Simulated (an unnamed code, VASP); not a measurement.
# Ba2Tl5V3O12 in VASP and in the unnamed code

INCAR

```
ALGO     = Normal         # electronic algorithm
EDIFF    = 1E-6           # SCF threshold, eV
ENCUT    = 600            # plane-wave cutoff, eV
GGA      = PE             # functional
GGA_COMPAT= False        
ISIF     = 2              # what is computed and relaxed
ISMEAR   = 0              # smearing method
LASPH    = True           # aspherical terms in the spheres
LCHARG   = False          # write CHGCAR
LREAL    = False          # projectors in reciprocal space
LWAVE    = False          # write WAVECAR
NBANDS   = 115            # bands
NELM     = 120            # most SCF steps
PREC     = Accurate       # precision mode
SIGMA    = 0.2            # smearing width, eV
```

KPOINTS

```
k-points
0
Gamma
  4 3 3
```

POSCAR

```
Ba2Tl5V3O12
1.0
    0.0000000000      0.0000000000      6.9212780000
    8.1542137957      0.0000000000      0.0000000000
   -4.0771068978      7.0617562949      0.0000000000
Ba V Tl O
2 3 5 12
Direct
    0.2355200000      0.0000000000      0.0000000000
    0.7644800000      0.0000000000      0.0000000000
    0.0000000000      0.5000000000      0.0000000000
    0.0000000000      0.0000000000      0.5000000000
    0.0000000000      0.5000000000      0.5000000000
    0.5000000000      0.5000000000      0.0000000000
    0.5000000000      0.0000000000      0.5000000000
    0.5000000000      0.5000000000      0.5000000000
    0.2248920000      0.3333333333      0.6666666667
    0.7751080000      0.6666666667      0.3333333333
    0.8144420000      0.3388990000      0.3433360000
    0.8144420000      0.6566640000      0.9955630000
    0.8144420000      0.0044370000      0.6611010000
    0.1855580000      0.3433360000      0.3388990000
    0.1855580000      0.9955630000      0.6566640000
    0.1855580000      0.6611010000      0.0044370000
    0.1855580000      0.6611010000      0.6566640000
    0.1855580000      0.3433360000      0.0044370000
    0.1855580000      0.9955630000      0.3388990000
    0.8144420000      0.6566640000      0.6611010000
    0.8144420000      0.0044370000      0.3433360000
    0.8144420000      0.3388990000      0.9955630000
```

Input for the unnamed code:

```yaml
crystal:
  lattice:
    - [0.0, 0.0, 6.921278]
    - [8.1542137957, 0.0, 0.0]
    - [-4.0771068978, 7.0617562949, 0.0]
  atoms:
    - { symbol: Ba, position: [0.23552, 0.0, 0.0] }
    - { symbol: Ba, position: [0.76448, 0.0, 0.0] }
    - { symbol: V, position: [0.0, 0.5, 0.0] }
    - { symbol: V, position: [0.0, 0.0, 0.5] }
    - { symbol: V, position: [0.0, 0.5, 0.5] }
    - { symbol: Tl, position: [0.5, 0.5, 0.0] }
    - { symbol: Tl, position: [0.5, 0.0, 0.5] }
    - { symbol: Tl, position: [0.5, 0.5, 0.5] }
    - { symbol: Tl, position: [0.224892, 0.3333333333, 0.6666666667] }
    - { symbol: Tl, position: [0.775108, 0.6666666667, 0.3333333333] }
    - { symbol: O, position: [0.814442, 0.338899, 0.343336] }
    - { symbol: O, position: [0.814442, 0.656664, 0.995563] }
    - { symbol: O, position: [0.814442, 0.004437, 0.661101] }
    - { symbol: O, position: [0.185558, 0.343336, 0.338899] }
    - { symbol: O, position: [0.185558, 0.995563, 0.656664] }
    - { symbol: O, position: [0.185558, 0.661101, 0.004437] }
    - { symbol: O, position: [0.185558, 0.661101, 0.656664] }
    - { symbol: O, position: [0.185558, 0.343336, 0.004437] }
    - { symbol: O, position: [0.185558, 0.995563, 0.338899] }
    - { symbol: O, position: [0.814442, 0.656664, 0.661101] }
    - { symbol: O, position: [0.814442, 0.004437, 0.343336] }
    - { symbol: O, position: [0.814442, 0.338899, 0.995563] }
basis:
  ecutwfc: 420
kpoints:
  mp_grid: { grid: [4, 3, 3] }
hamiltonian:
  xc: pbe
scf:
  occupations: { method: gaussian, width: 0.2 }
  lower_state_search: "off"
output:
  forces: true
  stress: true
  eigenvalues: true
```

Alike in both runs: task single point; functional PBE; k mesh 4 × 3 × 3; occupations gaussian, width 0.2 eV; no spin polarisation.

|  | VASP | unnamed code |
| --- | --- | --- |
| version | VASP 6.6.1 | unnamed code |
| potentials or method | VASP PAW PBE potentials, release 64 (Ba_sv, V_sv, Tl_d, O) | scalar-relativistic, plane waves, PAW |
| plane-wave cutoff (eV) | 600 | 420 |
| valence electrons in the cell | 196 | 196 |

```csv
,VASP,unnamed code,unnamed code less VASP
gap on the k mesh at the Fermi level (eV),none,none,-
pressure (GPa),0.7,0.2,-0.48
"traceless stress, the component that is largest in VASP (GPa)",0.54,0.57,+0.033
rms of the force components (eV/Å),0.024,0.024,+0.0003
```

Atom by atom the forces differ by 0.031 eV/Å (rms over components). A gap of «none» marks a metal or a gap that the smearing closes.

Neither program's run includes spin-orbit coupling.

Run times:

- unnamed code: 9.1 s of wall time on 3 threads of an Intel Xeon Platinum 8375C (Ice Lake), started by `dft run input.yaml --threads 3 --pin off --max-ram 10752MiB --backend cpu --events-out ev --progress --plain --runs-dir out`.

Each run was timed once on a host shared with other jobs, which can slow it. A run may also have computed things that aren't shown. The unnamed code was a development build. These times show the scale of the cost.
